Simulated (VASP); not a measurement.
The system is NaI4.

```
Na I
1.0
     4.40454    0.00000    0.00000
     0.00000    4.40454    0.00000
     0.00000    0.00000    7.50632
Na I
1 4
Direct
  0.50000 0.50000 0.00000
  0.00000 0.50000 0.76578
  0.50000 0.00000 0.76578
  0.00000 0.50000 0.23422
  0.50000 0.00000 0.23422
```

```yaml
Program: VASP 6.6.1
Task: relaxation of cell and atoms
Functional: PBE
Dispersion: D3(BJ)
Potentials_or_basis: VASP PAW PBE potentials, release 64 (Na_pv, I)
Cutoff: 600 eV
k_mesh: 4 × 4 × 2
Occupations: gaussian, width 0.1 eV
Spin: no spin polarisation
```

At the start: pressure 15.0 GPa; volume 29.12 Å³/atom.

How do energy, volume and symmetry change on relaxing?

Over 14 steps the energy falls by 432.8 meV/atom and the volume is 40.07 Å³/atom (+37.6 %); space group P4/mmm (No. 123, to 0.1 Å) before and after.

Step by step:
```tsv
step	energy change (eV)	largest force (eV/Å)	pressure (GPa)	volume (Å³)
1	0.0000	1.5314	15.03	145.62
2	-1.9194	0.1987	-1.21	211.11
3	-1.9701	0.3460	0.11	196.42
4	-1.9714	0.3249	-0.08	198.19
5	-2.0709	0.2361	-0.05	199.26
6	-2.1447	0.0804	0.38	201.01
7	-2.1463	0.0963	0.30	200.84
8	-2.1514	0.0676	-0.05	203.93
9	-2.1514	0.0632	-0.11	204.45
10	-2.1532	0.0575	-0.10	204.09
11	-2.1575	0.0403	-0.06	203.02
12	-2.1617	0.0036	0.02	200.90
13	-2.1637	0.0020	-0.06	200.61
14	-2.1642	0.0074	-0.13	200.33
```

Final structure:
```yaml
crystal:
  lattice:
    - [4.78906, 0.00000, 0.00000]
    - [0.00000, 4.78906, 0.00000]
    - [0.00000, 0.00000, 8.73453]
  atoms:
    - { symbol: Na, position: [0.50000, 0.50000, 0.00000] }
    - { symbol: I, position: [0.00000, 0.50000, 0.74170] }
    - { symbol: I, position: [0.50000, 0.00000, 0.74170] }
    - { symbol: I, position: [0.00000, 0.50000, 0.25830] }
    - { symbol: I, position: [0.50000, 0.00000, 0.25830] }
```

Caveat: the k points lie up to 0.36 Å⁻¹ apart in the final cell, too coarse for converged energies and pressures of a metal; the volume moved by over 15 % at a fixed basis, so the end points are rough; an odd number of electrons without spin polarisation forces a metal; a magnetic or distorted state may lie lower.

The PBE+D3(BJ) cell relaxation behind this (5 atoms in its input) took 10 min (wall time) on one MPI rank of Intel Xeon 8259CL. Command: `mpirun -np 1 vasp_std > vasp.out`. The host was shared, so the time is rough.
